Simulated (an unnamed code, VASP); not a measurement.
## Two plane-wave programs on TaWC2

File INCAR:

```
SYSTEM = TaWC2
PREC = Accurate ; ENCUT = 520
EDIFF = 1E-7 ; ISMEAR = -1
SIGMA = 0.05 ; LREAL = .FALSE.
LASPH = .TRUE. ; NELM = 60
ALGO = Normal ; ISIF = 2
LWAVE = .FALSE. ; LCHARG = .FALSE.
GGA = PE ; NBANDS = 24
```

The input KPOINTS:

```
Automatic mesh
0
G
  10 10 10
  0 0 0
```

Contents of POSCAR:

```
TaWC2
1.0
    1.5506112562      0.8952458261      5.0326704134
   -1.5506112562      0.8952458261      5.0326704134
    0.0000000000     -1.7904916524      5.0326704134
W Ta C
1 1 2
Direct
    0.0000000000      0.0000000000      0.0000000000
    0.5000000000      0.5000000000      0.5000000000
    0.2509330000      0.2509330000      0.2509330000
    0.7490670000      0.7490670000      0.7490670000
```

The input input.yaml:

```yaml
crystal:
  lattice:
    - [1.5506112562, 0.8952458261, 5.0326704134]
    - [-1.5506112562, 0.8952458261, 5.0326704134]
    - [0.0, -1.7904916524, 5.0326704134]
  atoms:
    - { symbol: W, position: [0.0, 0.0, 0.0] }
    - { symbol: Ta, position: [0.5, 0.5, 0.5] }
    - { symbol: C, position: [0.250933, 0.250933, 0.250933] }
    - { symbol: C, position: [0.749067, 0.749067, 0.749067] }
hamiltonian:
  xc: pbe
  pseudopotentials: { kind: paw }
kpoints:
  mp_grid: { grid: [10, 10, 10] }
scf:
  occupations: { method: fermi_dirac, width: 0.05 }
output:
  forces: true
  stress: true
  eigenvalues: true
  write_density: true
  write_potential: true
  elf: true
  volumetric_format: npy
```

Alike in both runs: task single point; functional PBE; k mesh 10 × 10 × 10; occupations fermi-dirac, width 0.05 eV; no spin polarisation.

|  | VASP | unnamed code |
| --- | --- | --- |
| version | VASP 6.6.1 | unnamed code |
| potentials or method | VASP PAW PBE potentials, release 64 (W_sv, Ta_pv, C) | unnamed-code PAW |
| plane-wave cutoff (eV) | 520 | 420 |
| valence electrons in the cell | 33 | 35 |

|  | VASP | unnamed code | unnamed code less VASP |
| --- | --- | --- | --- |
| gap on the k mesh at the Fermi level (eV) | none | none | - |
| pressure (GPa) | 13.2 | 12.3 | -0.92 |
| traceless stress, the component that is largest in VASP (GPa) | 0.08 | 0.04 | -0.033 |
| rms of the force components (eV/Å) | 0.031 | 0.027 | -0.0040 |

Atom by atom the forces differ by 0.004 eV/Å (rms over components). A gap of «none» marks a metal or a gap that the smearing closes. VASP's potentials hold 33 valence electrons a cell and the unnamed code's 35, so a difference there can come from the potentials and not from the codes.

Neither program's run includes spin-orbit coupling.

How long it took:

|  | VASP | unnamed code |
| --- | --- | --- |
| wall time | not given | 3.6 s |
| run on | 1 core | 2 threads |
| processor | Intel Xeon 8259CL | Arm Neoverse V2 |
| launch command | `mpirun -np 1 vasp_std > vasp.out` | `dft run input.yaml --threads 2 --pin off --max-ram 5632MiB --backend cpu --events-out ev --progress --plain --runs-dir out` |

Each time is that of a single run on a host shared with other jobs, which can slow it. A time includes anything else that the run computed. The unnamed code was a development build.
